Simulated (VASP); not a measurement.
# Mg8HO8 (a cell with a defect) in VASP: single point with PBE

Aim: the single point of Mg8HO8 (a cell with a defect) with PBE.

Program: VASP 6.6.1. These are calculated values, not measurements. Logs are shortened: lines on timing, memory, paths and dates and some standing lists are left out, and cuts for length are marked.

## Step 1: The cell of the first run

The cell holds a defect, 17 atoms: a = 5.978 Å, b = 5.978 Å, c = 5.978 Å, α = 60.00°, β = 60.00°, γ = 60.00°.

## Step 2: Single point, PBE

Input file INCAR:

```
PREC = Accurate
ENCUT = 520
EDIFF = 1E-6
ISMEAR = 0
SIGMA = 0.05
LREAL = Auto
LASPH = T
NELM = 100
ALGO = Normal
ISIF = 2
LWAVE = F
LCHARG = F
GGA = PE
NBANDS = 46
NELECT = 64.0
```

Input file KPOINTS:

```
regular mesh
0
Gamma
  2 2 2
```

Input file POSCAR:

```
Mg8HO8
1.0
    0.0000000000      4.2270000000      4.2270000000
    4.2270000000      0.0000000000      4.2270000000
    4.2270000000      4.2270000000      0.0000000000
Mg O H
8 8 1
Direct
   -0.0076962385      0.0008067187      0.0059550509
   -0.0084897090     -0.0025053229      0.4990094630
   -0.0039290277      0.5025869411     -0.0015060326
   -0.0085783061      0.5117599953      0.4991032647
    0.4765584339     -0.0267254554      0.0155262598
    0.4921097705      0.0061528271      0.4953267093
    0.4762240360      0.5345701443      0.0158999290
    0.4849904187      0.5086890229      0.4975127750
    0.2603883369      0.2545771233      0.2302558552
    0.2426748285      0.2512941803      0.7497604684
    0.2300707357      0.7545885971      0.2607300686
    0.2427013248      0.7559383724      0.7498271824
    0.7410374970      0.2575553584      0.2486215992
    0.7477889756      0.2539413295      0.7435725101
    0.7410906080      0.7524161344      0.2486711616
    0.7384564703      0.7542515969      0.7525969955
    0.5786864206      0.2597571564     -0.0978908209
```

Potentials or basis: VASP PAW PBE potentials, release 64 (Mg, O, H).

Command:

```bash
cat potpaw_PBE.64/Mg/POTCAR potpaw_PBE.64/O/POTCAR potpaw_PBE.64/H/POTCAR > POTCAR
mpirun -np 1 vasp_std > vasp.out
```

OUTCAR:

```text
PREC = Accurate
   ENCUT = 520
   EDIFF = 1E-6
   ISMEAR = 0
   LREAL = Auto
   LASPH = T
   NELM = 100
   ISIF = 2
   GGA = PE
   NELECT = 64.0

 ion  position               nearest neighbor table
   1  0.992  0.001  0.006-  11 2.08  13 2.11  15 2.11  10 2.12  12 2.12  14 2.14   7 2.84   5 2.84
                             2 2.94   4 2.94   6 2.96   3 2.99   3 2.99   6 3.02   4 3.04   2 3.04
   2  0.992  0.997  0.499-  11 2.03  16 2.10  13 2.12  14 2.12  12 2.12   9 2.22   5 2.90   4 2.90
                             1 2.94   8 2.94   6 2.97   3 2.97   3 3.01   6 3.01   8 3.04   1 3.04
   3  0.996  0.503  0.998-   9 2.10  12 2.11  10 2.11  15 2.11  13 2.11  16 2.13   8 2.96   5 2.97
                             7 2.97   4 2.97   2 2.97   1 2.99   1 2.99   2 3.01   4 3.01   8 3.02
   4  0.991  0.512  0.499-  11 2.04  16 2.10  15 2.12  14 2.12  10 2.12   9 2.22   7 2.90   2 2.90
                             1 2.94   8 2.94   6 2.97   3 2.97   3 3.01   6 3.01   8 3.04   1 3.04
   5  0.477  0.973  0.016-  17 1.80  11 1.97  16 2.05  15 2.11   9 2.11  10 2.12  14 2.33   7 2.62
                             8 2.83   1 2.84   2 2.90   3 2.97   6 2.97   6 3.02   3 3.03   2 3.09
   6  0.492  0.006  0.495-   9 2.10  10 2.11  12 2.11  13 2.12  15 2.12  16 2.13   1 2.96   4 2.97
                             2 2.97   5 2.97   7 2.97   8 2.99   8 2.99   2 3.01   4 3.01   7 3.02
   7  0.476  0.535  0.016-  17 1.80  11 1.97  16 2.05  13 2.11   9 2.11  12 2.12  14 2.34   5 2.62
                             8 2.83   1 2.84   4 2.90   3 2.97   6 2.97   6 3.02   3 3.03   4 3.09
   8  0.485  0.509  0.498-  11 2.08  12 2.11  10 2.11  15 2.11  13 2.11  14 2.15   7 2.83   5 2.83
                             2 2.94   4 2.94   3 2.96   6 2.99   6 2.99   3 3.02   4 3.04   2 3.04
   9  0.260  0.255  0.230-   3 2.10   6 2.10   7 2.11   5 2.11   2 2.22   4 2.22
  10  0.243  0.251  0.750-   6 2.11   8 2.11   3 2.11   1 2.12   5 2.12   4 2.12
  11  0.230  0.755  0.261-   7 1.97   5 1.97   2 2.03   4 2.04   8 2.08   1 2.08
  12  0.243  0.756  0.750-   6 2.11   8 2.11   3 2.11   1 2.12   7 2.12   2 2.12
  13  0.741  0.258  0.249-   1 2.11   7 2.11   8 2.11   3 2.11   6 2.12   2 2.12
  14  0.748  0.254  0.744-  17 0.98   2 2.12   4 2.12   1 2.14   8 2.15   5 2.33   7 2.34
  15  0.741  0.752  0.249-   1 2.11   5 2.11   8 2.11   3 2.11   6 2.12   4 2.12
  16  0.738  0.754  0.753-   5 2.05   7 2.05   4 2.10   2 2.10   3 2.13   6 2.13
  17  0.579  0.260  0.902-  14 0.98   7 1.80   5 1.80

  LATTYP: Found a face centered cubic cell.
 ALAT       =     8.4540000000

  Lattice vectors:

 A1 = (   0.0000000000,   4.2270000000,   4.2270000000)
 A2 = (   4.2270000000,   0.0000000000,   4.2270000000)
 A3 = (   4.2270000000,   4.2270000000,   0.0000000000)

Analysis of symmetry for initial positions (statically):
=====================================================================
 Subroutine PRICEL returns:
 Original cell was already a primitive cell.

 Routine SETGRP: Setting up the symmetry group for a
 face centered cubic supercell.

 Subroutine GETGRP returns: Found  1 space group operations
 (whereof  1 operations were pure point group operations)
 out of a pool of 48 trial point group operations.

The static configuration has the point symmetry C_1 .

Analysis of symmetry for dynamics (positions and initial velocities):
=====================================================================
 Subroutine PRICEL returns:
 Original cell was already a primitive cell.

 Routine SETGRP: Setting up the symmetry group for a
 face centered cubic supercell.

 Subroutine GETGRP returns: Found  1 space group operations
 (whereof  1 operations were pure point group operations)
 out of a pool of 48 trial point group operations.

The dynamic configuration has the point symmetry C_1 .

 Subroutine INISYM returns: Found  1 space group operations
 (whereof  1 operations are pure point group operations),
 and found     1 'primitive' translations

----------------------------------------------------------------------------------------

                                     Primitive cell

  volume of cell :     151.0521

  direct lattice vectors                    reciprocal lattice vectors
     0.000000000  4.227000000  4.227000000    -0.118287201  0.118287201  0.118287201
     4.227000000  0.000000000  4.227000000     0.118287201 -0.118287201  0.118287201
     4.227000000  4.227000000  0.000000000     0.118287201  0.118287201 -0.118287201

  length of vectors
     5.977880728  5.977880728  5.977880728     0.204879443  0.204879443  0.204879443

  position of ions in fractional coordinates (direct lattice)
     0.992303761  0.000806719  0.005955051
     0.991510291  0.997494677  0.499009463
     0.996070972  0.502586941  0.998493967
     0.991421694  0.511759995  0.499103265
     0.476558434  0.973274545  0.015526260
     0.492109771  0.006152827  0.495326709
[... 9 lines left out ...]
     0.738456470  0.754251597  0.752596995
     0.578686421  0.259757156  0.902109179

  ion indices of the primitive-cell ions
   primitive index   ion index
                 1           1
                 2           2
                 3           3
                 4           4
                 5           5
                 6           6
[... 9 lines left out ...]
                16          16
                17          17

----------------------------------------------------------------------------------------

 KPOINTS: regular mesh

Automatic generation of k-mesh.
 Grid dimensions read from file:
 generate k-points for:    2    2    2

 Generating k-lattice:

  Cartesian coordinates                     Fractional coordinates (reciprocal lattice)
    -0.059143601  0.059143601  0.059143601     0.500000000  0.000000000  0.000000000
     0.059143601 -0.059143601  0.059143601     0.000000000  0.500000000  0.000000000
     0.059143601  0.059143601 -0.059143601     0.000000000  0.000000000  0.500000000

  Length of vectors
     0.102439721  0.102439721  0.102439721

  Shift w.r.t. Gamma in fractional coordinates (k-lattice)
     0.000000000  0.000000000  0.000000000

 Subroutine IBZKPT returns following result:
 ===========================================

 Found      8 irreducible k-points:

 Following reciprocal coordinates:
            Coordinates               Weight
  0.000000  0.000000  0.000000      1.000000
  0.500000  0.000000  0.000000      1.000000
  0.000000  0.500000  0.000000      1.000000
  0.000000  0.000000  0.500000      1.000000
  0.500000  0.500000  0.500000      1.000000
  0.500000  0.500000  0.000000      1.000000
  0.000000  0.500000  0.500000      1.000000
  0.500000  0.000000  0.500000      1.000000
   k-points           NKPTS =      8   k-points in BZ     NKDIM =      8   number of bands    NBANDS=     46
   number of dos      NEDOS =    301   number of ions     NIONS =     17
   total plane-waves  NPLWV = 110592
   dimension x,y,z NGX =    48 NGY =   48 NGZ =   48
   dimension x,y,z NGXF=    96 NGYF=   96 NGZF=   96
   ions per type =               8   8   1
   NGX,Y,Z   is equivalent  to a cutoff of  13.35, 13.35, 13.35 a.u.
   NGXF,Y,Z  is equivalent  to a cutoff of  26.70, 26.70, 26.70 a.u.
 SYSTEM =  unknown system
   PREC   = accura    normal or accurate (medium, high low for compatibility)
   ISTART =      0    job   : 0-new  1-cont  2-samecut
   ICHARG =      2    charge: 1-file 2-atom 10-const
   ISPIN  =      1    spin polarized calculation?
   LNONCOLLINEAR =      F non collinear calculations
   LSORBIT =      F    spin-orbit coupling
   LASPH  =      T    aspherical Exc in radial PAW
   ENCUT  =  520.0 eV  38.22 Ry    6.18 a.u.  11.11 11.11 11.11*2*pi/ulx,y,z
   NELM   =    100;   NELMIN=  2; NELMDL= -5     # of ELM steps
   EDIFF  = 0.1E-05   stopping-criterion for ELM
   LREAL  =      T    real-space projection
   EDIFFG = 0.1E-04   stopping-criterion for IOM
   NSW    =      0    number of steps for IOM
   IBRION =     -1    ionic relax: 0-MD 1-quasi-New 2-CG
   NFREE  =      0    steps in history (QN), initial steepest desc. (CG)
   ISIF   =      2    stress and relaxation
   ISYM   =      2    0-nonsym 1-usesym 2-fastsym
   POTIM  = 0.5000    time-step for ionic-motion
   TEBEG  =    0.0;   TEEND  =   0.0 temperature during run
   PSTRESS=    0.0 pullay stress
   NELECT =      64.0000    total number of electrons
   NUPDOWN=      -1.0000    fix difference up-down
   EMIN   =  10.00;   EMAX   =-10.00  energy-range for DOS
   EFERMI =   0.00;   METHOD = LEGACY
   ISMEAR =     0;   SIGMA  =   0.05  broadening in eV -4-tet -1-fermi 0-gaus
   EFERMI_NEDOS =   21; number of points for ismear=-14 and -15
   IALGO  =     38    algorithm
   IMIX   =      4    mixing-type and parameters
     AMIX     =   0.40;   BMIX     =  1.00
     AMIX_MAG =   1.60;   BMIX_MAG =  1.00
  volume/ion in A,a.u.               =       8.89        59.96
  Fermi-wavevector in a.u.,A,eV,Ry     =   1.229587  2.323582 20.570431  1.511884
  Thomas-Fermi vector in A             =   2.364468
   LORBIT       =      0    0 simple, 1 ext, 2 COOP (PROOUT), +10 PAW based schemes
   GGA     = PE    functional components
   LHFCALC =     F    Hartree Fock is set to
   AEXX    =    0.0000 exact exchange contribution
   IVDW    =     0    specifies the selected vdW correction
   LEPSILON=     F    determine dielectric tensor
   LRPA    =     F    only Hartree local field effects (RPA)
 non-spin polarized calculation
 Gauss-broadening in eV      SIGMA  =   0.05
  energy-cutoff  :      520.00
  volume of cell :      151.05
 maximum number of plane-waves:      4092
 NGX is ok and might be reduce to    48

 number of electron      64.0000000 magnetization

 Free energy of the ion-electron system (eV)
  ---------------------------------------------------
  ext. energy  EPLUGINS =         0.00000000
  ---------------------------------------------------
  free energy    TOTEN  =      -102.05136687 eV

  energy without entropy =     -102.05136687  energy(sigma->0) =     -102.05136687

 E-fermi :   3.5026     XC(G=0): -10.9984

 val. band max:        3.2550385769   @ k =   0.0000   0.0000   0.0000
 cond. band min:       7.4418996417   @ k =   0.0000   0.0000   0.0000
 fundamental gap:      4.1868610648
 Fermi energy:         3.5026352015

 k-point     1 :       0.0000    0.0000    0.0000
  band No.  band energies     occupation
      1     -16.6170      2.00000
      2     -13.7864      2.00000
      3     -12.9079      2.00000
      4     -12.6661      2.00000
      5     -12.4356      2.00000
      6     -12.4305      2.00000
[... 36 lines left out ...]
     43      13.2744      0.00000
     44      14.8093      0.00000

 k-point     2 :       0.5000    0.0000    0.0000
  band No.  band energies     occupation
      1     -16.5925      2.00000
      2     -13.5835      2.00000
      3     -12.9868      2.00000
      4     -12.8323      2.00000
      5     -12.4621      2.00000
      6     -12.4236      2.00000
[... 36 lines left out ...]
     43      14.3549      0.00000
     44      14.5424      0.00000

 k-point     3 :       0.0000    0.5000    0.0000
  band No.  band energies     occupation
      1     -16.5965      2.00000
      2     -13.5813      2.00000
      3     -12.9775      2.00000
      4     -12.8140      2.00000
      5     -12.4667      2.00000
      6     -12.4368      2.00000
[... 224 lines left out ...]
     43      14.5197      0.00000
     44      14.6100      0.00000

 k-point     8 :       0.5000    0.0000    0.5000
  band No.  band energies     occupation
      1     -16.5908      2.00000
      2     -13.4930      2.00000
      3     -12.9567      2.00000
      4     -12.7372      2.00000
      5     -12.6542      2.00000
      6     -12.5030      2.00000
[... 36 lines left out ...]
     43      14.4825      0.00000
     44      14.7309      0.00000
 [bands above 44 left out]

------------------------ aborting loop because EDIFF is reached ----------------------------------------

  FORCE on cell =-STRESS in cart. coord.  units (eV):
  Direction    XX          YY          ZZ          XY          YZ          ZX
  --------------------------------------------------------------------------------------
  -------------------------------------------------------------------------------------
  Total        0.1773755     -3.5155355      0.1188530      0.1258129     -0.1242708      4.1741825
  in kB        1.8813845    -37.2885360      1.2606482      1.3344706     -1.3181142     44.2746638
  external PRESSURE =     -11.3821678 kB  Pullay stress =       0.0000000 kB

 VOLUME and BASIS-vectors are now :
 -----------------------------------------------------------------------------
  energy-cutoff  :      520.00
  volume of cell :      151.05
      direct lattice vectors                 reciprocal lattice vectors
     0.000000000  4.227000000  4.227000000    -0.118287201  0.118287201  0.118287201
     4.227000000  0.000000000  4.227000000     0.118287201 -0.118287201  0.118287201
     4.227000000  4.227000000  0.000000000     0.118287201  0.118287201 -0.118287201

 POSITION                                       TOTAL-FORCE (eV/Angst)
 -----------------------------------------------------------------------------------
      0.02858      4.21964      4.19788        -0.004380      0.012690      0.000782
      6.32572      6.30043      8.40752        -0.006601      0.003702     -0.007871
      6.34507      8.43103      6.33483         0.001217     -0.005993     -0.001273
      4.27292      6.30045      6.35395         0.004949      0.003580      0.006110
      4.17966      2.08004      6.12844        -0.012552      0.007694     -0.028537
      2.11975      4.17389      2.10616        -0.001487      0.010063      0.000346
[... 9 lines left out ...]
      6.36945      6.30268      6.30968        -0.000309      0.005594      0.002861
      4.91121      6.25932      3.54410         0.079195     -0.042568     -0.089851
 -----------------------------------------------------------------------------------
    total drift:                               -0.005817     -0.007490      0.003230

  FREE ENERGIE OF THE ION-ELECTRON SYSTEM (eV)
  ---------------------------------------------------
  free  energy   TOTEN  =      -102.0513668650 eV

  energy  without entropy=     -102.0513668650  energy(sigma->0) =     -102.05136687
```

Run time: 2.1 min. Hardware: 1 thread of Intel Xeon 8481C, shared host; peak memory 0.33 GiB.

What came out:

* Free energy: -102.0514 eV
* Largest force: 0.127 eV/Å

Forces on the atoms (eV/Å):
```
Mg  -0.004  0.013  0.001
Mg  -0.007  0.004 -0.008
Mg   0.001 -0.006 -0.001
Mg   0.005  0.004  0.006
Mg  -0.013  0.008 -0.029
Mg  -0.001  0.010  0.000
Mg   0.023  0.006  0.018
Mg  -0.007 -0.016  0.003
O   -0.003  0.005  0.004
O   -0.001  0.000  0.000
O    0.009  0.001 -0.010
O    0.002  0.000  0.002
O   -0.002  0.002  0.001
O   -0.083  0.006  0.095
O    0.001  0.001  0.004
O    0.000  0.006  0.003
H    0.079 -0.043 -0.090
```

Caveat: the k points lie up to 0.64 Å⁻¹ apart; the cell carries a net charge on a neutralising background, which shifts energy and pressure; the cell is charged against a uniform background, so pressure and absolute levels hang on convention.
